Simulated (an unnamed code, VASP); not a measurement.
**Two plane-wave programs on La**

```xyz
1
Lattice="-2.1145 2.1145 2.1145 2.1145 -2.1145 2.1145 2.1145 2.1145 -2.1145" Properties=species:S:1:pos:R:3 pbc="T T T"
La    0.0000    0.0000    0.0000
```

Alike in both runs: functional PBE; k mesh 13 × 13 × 13; occupations fermi-dirac, width 0.08 eV; no spin polarisation.

The unnamed code relaxed the structure, and its values are those at the end. VASP's run is a single point on that final structure, the one shown.

|  | VASP | unnamed code |
| --- | --- | --- |
| version | VASP 6.6.1 | unnamed code |
| potentials or method | VASP PAW PBE potentials, release 64 (La) | PAW with the unnamed code's default frozen-core files, scalar-relativistic |
| plane-wave cutoff (eV) | 520 | 420 |
| valence electrons in the cell | 11 | 11 |

```tsv
	VASP	unnamed code	unnamed code less VASP
pressure (GPa)	0.0	0.0	-0.04
```

Neither program's run includes spin-orbit coupling.

Cost of the runs:

- unnamed code: 3.1 s of wall time on 2 threads of an Arm Neoverse V2, started by `dft run input.yaml --threads 2 --pin off --max-ram 5120MiB --backend cpu --events-out ev --progress --plain --runs-dir out`.

Each run was timed once on a host shared with other jobs, which can slow it. The unnamed code's time covers its whole relaxation, of 4 steps. The unnamed code was a development build.
